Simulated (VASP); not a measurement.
Set up this calculation in VASP 6.6.1, as the native input.

```yaml
Task: single point
Functional: revPBE
Potentials_or_basis: VASP PAW PBE potentials, release 64 (Cr_pv)
Cutoff: 520 eV
k_mesh: 15 × 15 × 15
Occupations: fermi-dirac, width 0.1 eV
Spin: no spin polarisation
Dipole_correction: no
Further_INCAR_settings: ALGO = Normal; EDIFF = 1e-06; NBANDS = 12
```

The structure of Cr lies in POSCAR:

```
Cr
1.0
    2.4134134950      0.0000000000      0.0000000000
    0.0000000000      2.4134134950      0.0000000000
    0.0000000000      0.0000000000      2.4134134950
Cr
1
Direct
    0.0000000000      0.0000000000      0.0000000000
```

This cell differs from its parent crystal: volume scaled by 1.08.

These files were run (other wordings do the same):

INCAR

```
SYSTEM = Cr
PREC     = Accurate       ! precision mode
ENCUT    = 520            ! plane-wave cutoff, eV
EDIFF    = 1E-6           ! SCF threshold, eV
ISMEAR   = -1             ! smearing method
SIGMA    = 0.1            ! smearing width, eV
LREAL    = .FALSE.        ! projectors in reciprocal space
LASPH    = .TRUE.         ! aspherical terms in the spheres
NELM     = 100            ! most SCF steps
ALGO     = Normal         ! electronic algorithm
ISIF     = 2              ! what is computed and relaxed
LWAVE    = .FALSE.        ! write WAVECAR
LCHARG   = .FALSE.        ! write CHGCAR
GGA      = RE             ! functional
NBANDS   = 12             ! bands
```

KPOINTS

```
Automatic mesh
0
G
  15 15 15
  0 0 0
```

Potentials or basis: VASP PAW PBE potentials, release 64 (Cr_pv).

Launch:

```console
$ cat potpaw_PBE.64/Cr_pv/POTCAR > POTCAR
$ mpirun -np 1 vasp_std > vasp.out
```

It gave:

- Pressure: -11.4 GPa
- Band gap on the k mesh: zero (band 6 reaches 9.48 eV, above the bottom of band 7 at 7.97 eV)

Caveat: the PAW data sets were made with another functional, which shifts forces and pressure a little; the run has no spin polarisation.

Wall time 10 s on 1 thread of Intel(R) Xeon(R) Platinum 8259CL CPU @ 2.50GHz (Skylake/Cascade Lake), with other jobs on the host, peak memory 0.13 GiB.
